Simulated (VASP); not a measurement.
Write the native input for VASP 6.6.1 that does the following.

| Quantity | Value |
| --- | --- |
| Task | single point |
| Functional | r2SCAN |
| Potentials or basis | VASP PAW PBE potentials, release 64 (Mn_pv) |
| Cutoff | 520 eV |
| k mesh | 16 × 16 × 5 |
| Occupations | fermi-dirac, width 0.1 eV |
| Spin | no spin polarisation |
| Dipole correction | no |
| Further INCAR settings | ALGO = Normal; EDIFF = 1e-07; NBANDS = 34 |

Mn:

```
Mn
1.0
     2.45963    0.00000    0.00000
    -1.22982    2.13010    0.00000
     0.00000    0.00000    7.95799
Mn
4
Direct
  0.00000 0.00000 0.00000
  0.00000 0.00000 0.50000
  0.33333 0.66667 0.25000
  0.66667 0.33333 0.75000
```

This isn't the form of Mn at room conditions, which is a 58-atom cubic cell.

The input as run:

POSCAR

```
Mn
1.0
    2.4596328281      0.0000000000      0.0000000000
   -1.2298164140      2.1301045132      0.0000000000
    0.0000000000      0.0000000000      7.9579876579
Mn
4
Direct
    1.0000000000      1.0000000000      0.0000000000
    1.0000000000      0.0000000000      0.5000000000
    0.3333333333      0.6666666667      0.2500000000
    0.6666666667      0.3333333333      0.7500000000
```

INCAR.step1

```
PREC = Accurate ; ENCUT = 520
ISMEAR = -1 ; SIGMA = 0.1
LREAL = F ; LASPH = T
NELM = 80 ; NBANDS = 34
GGA = PE ; ALGO = Normal
EDIFF = 1E-4 ; LWAVE = T
LCHARG = F
```

INCAR.step2

```
PREC = Accurate ; ENCUT = 520
EDIFF = 1E-7 ; ISMEAR = -1
SIGMA = 0.1 ; LREAL = F
LASPH = T ; NELM = 80
ALGO = Normal ; ISIF = 2
LWAVE = F ; LCHARG = F
METAGGA = R2SCAN ; LMIXTAU = T
NBANDS = 34 ; ISTART = 1
```

KPOINTS

```
Automatic mesh
0
Gamma
  16 16 5
```

Potentials or basis: VASP PAW PBE potentials, release 64 (Mn_pv).

Launch:

```console
$ cat potpaw_PBE.64/Mn_pv/POTCAR > POTCAR
$ cp INCAR.step1 INCAR
$ mpirun -np 1 vasp_std > vasp.out
$ cp INCAR.step2 INCAR
$ mpirun -np 1 vasp_std > vasp.out
```

It gave:

```yaml
Pressure: 0.3 GPa
Band_gap_on_the_k_mesh: zero (bands 26 and 27 overlap by 2.22 eV)
```

Caveat: the PAW data sets were made with another functional, which shifts forces and pressure a little; the run has no spin polarisation.

Wall time 4.6 min on 1 thread of Intel(R) Xeon(R) 6975P-C (Granite Rapids), with other jobs on the host, peak memory 0.22 GiB.
